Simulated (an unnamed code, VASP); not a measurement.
## ZnSe: VASP beside the unnamed code

INCAR

```
SYSTEM = ZnSe
PREC = Accurate ; ENCUT = 400
EDIFF = 1E-6 ; ISMEAR = 0
SIGMA = 0.05 ; LREAL = .FALSE.
LASPH = .TRUE. ; NELM = 120
ALGO = Normal ; ISIF = 2
LWAVE = .FALSE. ; LCHARG = .TRUE.
LDIPOL = .TRUE. ; IDIPOL = 3
DIPOL = 0.5 0.5 0.376 ; GGA = PE
IVDW = 12 ; LELF = .TRUE.
LVHAR = .TRUE. ; LVACPOTAV = .TRUE.
NBANDS = 26 ; GGA_COMPAT = .FALSE.
NELMDL = -8
```

The input KPOINTS:

```
Automatic mesh
0
G
  9 9 1
  0 0 0
```

File POSCAR:

```
ZnSe
1.0
    4.0653986878      0.0000000000      0.0000000000
   -2.0326993439      3.5207385402      0.0000000000
    0.0000000000      0.0000000000     18.0124955891
Zn Se
2 2
Direct
    0.3333333333      0.6666666667      0.2640526834
    0.6666666667      0.7777777778      0.5031227097
    0.6666666667      0.3333333333      0.2498265705
    0.3333333333      1.1111111111      0.4888965969
```

Input for the unnamed code:

```yaml
crystal:
  lattice:
    - [4.0653986878, 0.0, 0.0]
    - [-2.0326993439, 3.5207385402, 0.0]
    - [0.0, 0.0, 18.0124955891]
  atoms:
    - { symbol: Zn, position: [0.3333333333, 0.6666666667, 0.2640526834] }
    - { symbol: Se, position: [0.6666666667, 0.3333333333, 0.2498265705] }
    - { symbol: Zn, position: [0.6666666667, 0.7777777778, 0.5031227097] }
    - { symbol: Se, position: [0.3333333333, 1.1111111111, 0.4888965969] }
basis:
  ecutwfc: 420
kpoints:
  mp_grid: { grid: [9, 9, 1] }
hamiltonian:
  xc: pbe
  pseudopotentials: { kind: paw, paw: { folder: soft_1 } }
  dispersion: d3bj
scf:
  occupations: { method: gaussian, width: 0.05 }
output:
  forces: true
  eigenvalues: true
efield:
  axis: 3
  dipole_correction: true
  ramp_width: 0.04
```

Alike in both runs: task single point; functional PBE; dispersion D3(BJ); k mesh 9 × 9 × 1; occupations gaussian, width 0.05 eV; no spin polarisation.

```csv
,VASP,unnamed code
version,VASP 6.6.1,unnamed code
potentials or method,"VASP PAW PBE potentials, release 64 (Zn, Se)","scalar-relativistic, plane waves, PAW"
plane-wave cutoff (eV),400,420
valence electrons in the cell,36,56
```

VASP gave:

```
gap on the k mesh at the Fermi level (eV) : 1.32
least direct gap on the mesh (eV)         : 1.32
rms of the force components (eV/Å)        : 0.030
```

**Question.** What did the unnamed code give for the same quantities?

**Answer.** gap on the k mesh at the Fermi level (eV): 1.32; least direct gap on the mesh (eV): 1.32; rms of the force components (eV/Å): 0.029.

VASP's potentials hold 36 valence electrons a cell and the unnamed code's 56, so a difference there can come from the potentials and not from the codes.

Run times:

|  | VASP | unnamed code |
| --- | --- | --- |
| wall time | not given | 50 s |
| run on | 1 core | 1 thread |
| processor | Intel Xeon 8259CL | Arm Neoverse V1 |
| launch command | `mpirun -np 1 vasp_std > vasp.out` | `dft run input.yaml --threads 1 --pin off --max-ram 3072MiB --backend cpu --events-out ev --progress --plain --runs-dir out` |

Each run was timed once on a host shared with other jobs, which can slow it. A time includes anything else that the run computed. The unnamed code was a development build. These times show the scale of the cost.
